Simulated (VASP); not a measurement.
## TiAl3: single point with PBEsol

TiAl3:

```
CELL_PARAMETERS angstrom
-1.88535 1.88535 4.37621
1.88535 -1.88535 4.37621
1.88535 1.88535 -4.37621
ATOMIC_POSITIONS crystal
Ti 0.00000 0.00000 0.00000
Al 0.50000 0.50000 0.00000
Al 0.75000 0.24012 0.49012
Al 0.25000 0.75988 0.50988
```

This cell differs from its parent crystal: atoms displaced along a vibrational mode, the cell strained.

```
Program                : VASP 6.6.1
Task                   : single point
Functional             : PBEsol
Potentials or basis    : VASP PAW PBE potentials, release 64 (Ti_sv, Al)
Cutoff                 : 520 eV
k mesh                 : 14 × 14 × 14
Occupations            : gaussian, width 0.15 eV
Spin                   : no spin polarisation
Dipole correction      : no
Further INCAR settings : ALGO = Fast; EDIFF = 1e-06; NBANDS = 18
```

The pressure is 0.5 GPa and the largest force is 0.481 eV/Å. The band gap on the k mesh is zero (an odd number of electrons rules out a gap without spin polarisation).

Forces in eV/Å, atoms in the order of the input:
```
Ti   0.000  0.000  0.000
Al   0.000  0.000  0.000
Al   0.481  0.000 -0.002
Al  -0.481  0.000  0.002
```

Stress tensor (GPa, compression positive):
```
 2.76  0.00  0.39
 0.00  2.88  0.00
 0.39  0.00 -4.19
```

Levels at points of the mesh, in eV from the Fermi level:
```
           k point  band 8  band 9  band 10  band 11  band 12  band 13  band 14  band 15
(0.00, 0.00, 0.00)   -1.39   -1.12    -1.11     0.89     1.95     1.95     2.24     2.70
(0.50, 0.00, 0.00)   -3.10   -0.96    -0.38     0.58     1.91     2.28     2.71     3.35
(0.00, 0.50, 0.00)   -3.10   -1.00    -0.35     0.57     1.91     2.46     2.71     3.30
(0.50, 0.00, 0.50)   -3.09   -0.93    -0.42     0.59     1.91     2.09     2.72     3.39
(0.50, 0.50, 0.00)   -3.80   -2.63    -2.30    -1.08     1.87     2.04     2.49     2.79
(0.50, 0.50, 0.50)   -0.73   -0.72    -0.28     0.73     0.74     0.99     3.01     5.69
```

Wall time 45 min on 1 thread of AMD EPYC 7R32 (Zen 2), with other jobs on the host, peak memory 0.83 GiB.

Caveat: the cell differs from its parent crystal (atoms displaced along a vibrational mode, the cell strained); the stress differs along the axes, from -4 to 3 GPa; the PAW data sets were made with another functional, which shifts forces and pressure a little.
